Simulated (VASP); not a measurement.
# Be (P6_3/mmc) in VASP: further runs

The runs below take Be through single point, relaxation of cell and atoms, with PBEsol.

Program: VASP 6.6.1. These are calculated values, not measurements. Logs are shortened: lines on timing, memory, paths and dates and some standing lists are left out, and cuts for length are marked.

**1. The cell of the first run**

Symmetry: P6_3/mmc, No. 194, hexagonal system. The conventional cell has a = 2.259 Å, b = 2.259 Å, c = 3.545 Å, α = 90.00°, β = 90.00°, γ = 120.00°. Be (site symmetry -6m2) has 12 Be at 2.20 to 2.26 Å within 2.9 Å.

**2. Single point, PBEsol**

The input, INCAR:

```
  ALGO = Normal
  EDIFF = 1E-7
  ENCUT = 520
  GGA = PS
  ISIF = 2
  ISMEAR = 0
  LASPH = T
  LCHARG = F
  LREAL = F
  LWAVE = F
  NBANDS = 9
  NELM = 80
  PREC = Accurate
  SIGMA = 0.05
```

The input, KPOINTS:

```
k-points
0
Gamma
  20 20 12
```

The input, POSCAR:

```
Be
1.0
    2.2594425058      0.0000000000      0.0000000000
   -1.1297212529      1.9567346084      0.0000000000
    0.0000000000      0.0000000000      3.5450174820
Be
2
Direct
    0.3333333333      0.6666666667      0.7500000000
    0.6666666667      0.3333333333      0.2500000000
```

Potentials or basis: VASP PAW PBE potentials, release 64 (Be).

The run is started by

```sh
> cat potpaw_PBE.64/Be/POTCAR > POTCAR
> mpirun -np 1 vasp_std > vasp.out
```

OUTCAR:

```text
EDIFF = 1E-7
   ENCUT = 520
   GGA = PS
   ISIF = 2
   ISMEAR = 0
   LASPH = T
   LREAL = F
   NELM = 80
   PREC = Accurate

 ion  position               nearest neighbor table
   1  0.333  0.667  0.750-   2 2.20   2 2.20   2 2.20   2 2.20   2 2.20   2 2.20
   2  0.667  0.333  0.250-   1 2.20   1 2.20   1 2.20   1 2.20   1 2.20   1 2.20

  LATTYP: Found a hexagonal cell.
 ALAT       =     2.2594425058
 C/A-ratio  =     1.5689788401

  Lattice vectors:

 A1 = (   2.2594425058,   0.0000000000,   0.0000000000)
 A2 = (  -1.1297212529,   1.9567346084,   0.0000000000)
 A3 = (   0.0000000000,   0.0000000000,   3.5450174820)

Analysis of symmetry for initial positions (statically):
=====================================================================
 Subroutine PRICEL returns:
 Original cell was already a primitive cell.

 Routine SETGRP: Setting up the symmetry group for a
 hexagonal supercell.

 Subroutine GETGRP returns: Found 24 space group operations
 (whereof 12 operations were pure point group operations)
 out of a pool of 24 trial point group operations.

The static configuration has the point symmetry D_3d.
 The point group associated with its full space group is D_6h.

Analysis of symmetry for dynamics (positions and initial velocities):
=====================================================================
 Subroutine PRICEL returns:
 Original cell was already a primitive cell.

 Routine SETGRP: Setting up the symmetry group for a
 hexagonal supercell.

 Subroutine GETGRP returns: Found 24 space group operations
 (whereof 12 operations were pure point group operations)
 out of a pool of 24 trial point group operations.

The dynamic configuration has the point symmetry D_3d.
 The point group associated with its full space group is D_6h.

 Subroutine INISYM returns: Found 24 space group operations
 (whereof 12 operations are pure point group operations),
 and found     1 'primitive' translations

----------------------------------------------------------------------------------------

                                     Primitive cell

  volume of cell :      15.6730

  direct lattice vectors                    reciprocal lattice vectors
     2.259442506  0.000000000  0.000000000     0.442587053  0.255527754  0.000000000
    -1.129721253  1.956734608  0.000000000     0.000000000  0.511055508  0.000000000
[... 90 lines left out ...]
   NFREE  =      0    steps in history (QN), initial steepest desc. (CG)
   ISIF   =      2    stress and relaxation
   ISYM   =      2    0-nonsym 1-usesym 2-fastsym
   POTIM  = 0.5000    time-step for ionic-motion
   TEBEG  =    0.0;   TEEND  =   0.0 temperature during run
   PSTRESS=    0.0 pullay stress
   NELECT =       4.0000    total number of electrons
   NUPDOWN=      -1.0000    fix difference up-down
   EMIN   =  10.00;   EMAX   =-10.00  energy-range for DOS
   EFERMI =   0.00;   METHOD = LEGACY
   ISMEAR =     0;   SIGMA  =   0.05  broadening in eV -4-tet -1-fermi 0-gaus
   EFERMI_NEDOS =   21; number of points for ismear=-14 and -15
   IALGO  =     38    algorithm
   IMIX   =      4    mixing-type and parameters
     AMIX     =   0.40;   BMIX     =  1.00
     AMIX_MAG =   1.60;   BMIX_MAG =  1.00
  volume/ion in A,a.u.               =       7.84        52.88
  Fermi-wavevector in a.u.,A,eV,Ry     =   1.038431  1.962350 14.671691  1.078339
  Thomas-Fermi vector in A             =   2.172915
   LORBIT       =      0    0 simple, 1 ext, 2 COOP (PROOUT), +10 PAW based schemes
   GGA     = PS    functional components
   LHFCALC =     F    Hartree Fock is set to
   AEXX    =    0.0000 exact exchange contribution
   IVDW    =     0    specifies the selected vdW correction
   LEPSILON=     F    determine dielectric tensor
   LRPA    =     F    only Hartree local field effects (RPA)
 non-spin polarized calculation
 Gauss-broadening in eV      SIGMA  =   0.05
  energy-cutoff  :      520.00
  volume of cell :       15.67
 maximum number of plane-waves:       446
 NGX is ok and might be reduce to    18
   NGX =  9   NGY =  9   NGZ = 13

 number of electron       4.0000000 magnetization

 Free energy of the ion-electron system (eV)
  ---------------------------------------------------
  ext. energy  EPLUGINS =         0.00000000
  ---------------------------------------------------
  free energy    TOTEN  =        -7.99602437 eV

  energy without entropy =       -7.99570675  energy(sigma->0) =       -7.99586556

 E-fermi :   6.9874     XC(G=0): -10.6370

 val. band max:        6.9798147017   @ k =   0.3500   0.3000   0.4167
 cond. band min:       6.9926736551   @ k =   0.3000   0.2000   0.0000
 fundamental gap:      0.0128589534
 Fermi energy:         6.9874272431

 k-point     1 :       0.0000    0.0000    0.0000
  band No.  band energies     occupation
      1      -4.3041      2.00000
      2       2.6300      2.00000
      3       8.3066      0.00000
      4      23.1194      0.00000
      5      23.1194      0.00000
      6      26.0026      0.00000
      7      26.0026      0.00000
      8      28.2474      0.00000
      9      34.2848      0.00000
[... 265 lines left out ...]
 k-point    24 :       0.2500    0.1000    0.0000
  band No.  band energies     occupation
      1      -1.4995      2.00000
      2       6.2831      2.00000
      3       8.2563      0.00000
      4      13.4482      0.00000
      5      16.4914      0.00000
      6      20.9116      0.00000
      7      22.5740      0.00000
      8      24.5760      0.00000
      9      28.2185      0.00000

 [... further k-points ...]

------------------------ aborting loop because EDIFF is reached ----------------------------------------

  FORCE on cell =-STRESS in cart. coord.  units (eV):
  Direction    XX          YY          ZZ          XY          YZ          ZX
  --------------------------------------------------------------------------------------
  -------------------------------------------------------------------------------------
  Total        0.0439448      0.0439448      0.0495630      0.0000000     -0.0000000      0.0000000
  in kB        4.4922753      4.4922753      5.0666042      0.0000000     -0.0000000      0.0000000
  external PRESSURE =       4.6837183 kB  Pullay stress =       0.0000000 kB

 VOLUME and BASIS-vectors are now :
 -----------------------------------------------------------------------------
  energy-cutoff  :      520.00
  volume of cell :       15.67
      direct lattice vectors                 reciprocal lattice vectors
     2.259442506  0.000000000  0.000000000     0.442587053  0.255527754  0.000000000
    -1.129721253  1.956734608  0.000000000     0.000000000  0.511055508  0.000000000
     0.000000000  0.000000000  3.545017482     0.000000000  0.000000000  0.282086056

 POSITION                                       TOTAL-FORCE (eV/Angst)
 -----------------------------------------------------------------------------------
     -0.00000      1.30449      2.65876         0.000000      0.000000      0.000000
      1.12972      0.65224      0.88625        -0.000000      0.000000      0.000000
 -----------------------------------------------------------------------------------
    total drift:                                0.000000     -0.000000      0.000000

  FREE ENERGIE OF THE ION-ELECTRON SYSTEM (eV)
  ---------------------------------------------------
  free  energy   TOTEN  =        -7.9960243673 eV

  energy  without entropy=       -7.9957067463  energy(sigma->0) =       -7.99586556
```

Run time: 38 s. Hardware: 1 thread of AMD EPYC 7R43 (Zen 3), shared host; peak memory 0.11 GiB.

Results:

```
Free energy            : -7.9960 eV
Pressure               : 0.5 GPa
Band gap on the k mesh : zero (bands 2 and 3 overlap by 1.43 eV)
```

Levels at points of the mesh, in eV from the Fermi level:
```tsv
k point	band 1	band 2	band 3	band 4	band 5	band 6
(0.00, 0.00, 0.00)	-11.29	-4.36	1.32	16.13	16.13	19.02
(0.50, 0.00, 0.00)	-4.97	-3.05	3.75	6.63	6.95	9.50
(0.00, 0.00, 0.50)	-9.12	-9.12	10.99	10.99	17.81	17.81
(0.50, 0.00, 0.50)	-3.57	-3.57	1.70	1.70	12.15	12.15
```

Caveat: the PAW data sets were made with another functional, which shifts forces and pressure a little.

**3. Relaxation of cell and atoms, PBEsol**

This run uses another cell than the first one, of 8.15 Å³/atom.

The input, INCAR:

```
  PREC = Accurate
  ENCUT = 600
  EDIFF = 1E-6
  ISMEAR = 0
  SIGMA = 0.05
  LREAL = F
  LASPH = T
  NELM = 80
  ALGO = Normal
  ISIF = 3
  LWAVE = F
  LCHARG = F
  GGA = PS
  IBRION = 2
  NSW = 80
  EDIFFG = -0.01
```

The input, KPOINTS:

```
regular mesh
0
Gamma
  20 20 12
```

The input, POSCAR:

```
Be
1.0
    2.2900000000      0.0000000000      0.0000000000
   -1.1450000000      1.9831981747      0.0000000000
    0.0000000000      0.0000000000      3.5884300000
Be
2
Direct
    0.3333333333      0.6666666667      0.7500000000
    0.6666666667      0.3333333333      0.2500000000
```

Potentials or basis: VASP PAW PBE potentials, release 64 (Be).

The run is started by

```sh
> cat potpaw_PBE.64/Be/POTCAR > POTCAR
> mpirun -np 1 vasp_std > vasp.out
```

It took 53 s on 1 thread of AMD EPYC 7R43 (Zen 3), shared host; peak memory 0.11 GiB.

It converged, with:

* Free energy: -7.9962 eV
* Relaxed volume: 7.86 Å³/atom
* Relaxed cell: a = 2.262 Å, b = 2.262 Å, c = 3.548 Å, α = 90.00°, β = 90.00°, γ = 120.00°
* Space group after relaxing (to 0.1 Å): P6_3/mmc (No. 194)
* Energy gained by relaxing: 3.7 meV/atom
* Ionic steps: 5
* Pressure after relaxing: 0.1 GPa
* Band gap on the k mesh: zero (bands 2 and 3 overlap by 1.43 eV)

Stress tensor (GPa, compression positive):
```
0.03 0.00 0.00
0.00 0.03 0.00
0.00 0.00 0.15
```

Step by step:
| step | energy change (eV) | largest force (eV/Å) | pressure (GPa) | volume (Å³) |
| --- | --- | --- | --- | --- |
| 1 | 0.0000 | 0.0000 | -4.11 | 16.30 |
| 2 | -0.0073 | 0.0000 | -0.58 | 15.81 |
| 3 | -0.0074 | 0.0000 | -0.02 | 15.74 |
| 4 | -0.0074 | 0.0000 | 0.07 | 15.72 |
| 5 | -0.0075 | 0.0000 | 0.07 | 15.72 |

Final structure:
```
Be
1.0
     2.26203    0.00000    0.00000
    -1.13102    1.95898    0.00000
     0.00000    0.00000    3.54797
Be
2
Direct
  0.33333 0.66667 0.75000
  0.66667 0.33333 0.25000
```

Levels at points of the mesh, in eV from the Fermi level:
```tsv
k point	band 1	band 2	band 3	band 4	band 5	band 6
(0.00, 0.00, 0.00)	-11.28	-4.34	1.31	16.09	16.09	18.96
(0.50, 0.00, 0.00)	-4.96	-3.05	3.74	6.62	6.93	9.47
(0.00, 0.00, 0.50)	-9.10	-9.10	10.97	10.97	17.76	17.76
(0.50, 0.00, 0.50)	-3.57	-3.57	1.69	1.69	12.12	12.12
```

Caveat: the PAW data sets were made with another functional, which shifts forces and pressure a little.
